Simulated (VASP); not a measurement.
**GaP: single point with PBE+D3(BJ)**

The system is GaP, a slab with vacuum.

```
Ga P
1.0
     3.88110    0.00000    0.00000
    -1.94055    3.36113    0.00000
     0.00000    0.00000   18.29081
Ga P
2 2
Direct
  0.33333 0.66667 0.26764
  0.00000 0.00000 0.50139
  0.66667 0.33333 0.24603
  0.33333 0.66667 0.47977
```

- Program: VASP 6.6.1
- Task: single point
- Functional: PBE
- Dispersion: D3(BJ)
- Potentials or basis: VASP PAW PBE potentials, release 64 (Ga_d, P)
- Cutoff: 400 eV
- k mesh: 9 × 9 × 1
- Occupations: gaussian, width 0.05 eV
- Spin: no spin polarisation

| Item | Value |
| --- | --- |
| Largest force | 0.157 eV/Å |
| Band gap on the k mesh | 0.80 eV (least direct gap 1.18 eV) |
| Dispersion energy per atom | -0.171 eV |

Forces in eV/Å, atoms in the order of the input:
```
Ga   0.000  0.000  0.157
Ga   0.000  0.000 -0.043
P    0.000  0.000  0.017
P    0.000  0.000 -0.131
```

Levels at points of the mesh, in eV from the valence-band top:
```csv
k point,band 16,band 17,band 18,band 19,band 20,band 21
"(0.00, 0.00, 0.00)",-1.42,-0.40,-0.40,0.80,1.78,2.83
```

It took 56 s on 1 thread of Intel(R) Xeon(R) 6975P-C (Granite Rapids), on a shared host, peak memory 0.3 GiB.
